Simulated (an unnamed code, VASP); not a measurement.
# One calculation of Ba, two programs

File INCAR:

```
SYSTEM = Ba
ALGO = Normal ; EDIFF = 1E-7
ENCUT = 520 ; GGA = PE
ISIF = 2 ; ISMEAR = 0
LASPH = .TRUE. ; LCHARG = .FALSE.
LREAL = .FALSE. ; LWAVE = .FALSE.
NBANDS = 11 ; NELM = 60
PREC = Accurate ; SIGMA = 0.1
```

The input KPOINTS:

```
k-points
0
G
  12 12 12
  0 0 0
```

File POSCAR:

```
Ba
1.0
   -2.5889038846      2.5889038846      2.5889038846
    2.5889038846     -2.5889038846      2.5889038846
    2.5889038846      2.5889038846     -2.5889038846
Ba
1
Direct
    0.0000000000      0.0000000000      0.0000000000
```

Input for the unnamed code:

```yaml
crystal:
  lattice:
    - [-2.5889038846, 2.5889038846, 2.5889038846]
    - [2.5889038846, -2.5889038846, 2.5889038846]
    - [2.5889038846, 2.5889038846, -2.5889038846]
  atoms:
    - { symbol: Ba, position: [0.0, 0.0, 0.0] }
basis:
  ecutwfc: 420
kpoints:
  mp_grid: { grid: [12, 12, 12] }
hamiltonian:
  xc: pbe
scf:
  occupations: { method: gaussian, width: 0.1 }
output:
  forces: true
  stress: true
  eigenvalues: true
```

Alike in both runs: task single point; functional PBE; k mesh 12 × 12 × 12; occupations gaussian, width 0.1 eV; no spin polarisation.

|  | VASP | unnamed code |
| --- | --- | --- |
| version | VASP 6.6.1 | unnamed code |
| potentials or method | VASP PAW PBE potentials, release 64 (Ba_sv) | scalar-relativistic, plane waves, PAW |
| plane-wave cutoff (eV) | 520 | 420 |
| valence electrons in the cell | 10 | 10 |

```csv
,VASP,unnamed code,unnamed code less VASP
gap on the k mesh at the Fermi level (eV),none,none,-
pressure (GPa),-0.7,-0.7,-0.03
```

A gap of «none» marks a metal or a gap that the smearing closes. With one functional, cell and mesh, what is left measures potentials, basis and numerics.

Spin-orbit coupling is off throughout.

Cost of the runs:

- unnamed code: 2.5 s of wall time on 1 thread (processor not recorded), started by `dft run input.yaml --threads 1 --pin off --max-ram 1331MiB --backend cpu --events-out ev --progress --plain --runs-dir out`.

Each run was timed once on a shared host, so it is rough. A run may also have computed things that aren't shown. The unnamed code was a development build. These times show the scale of the cost.
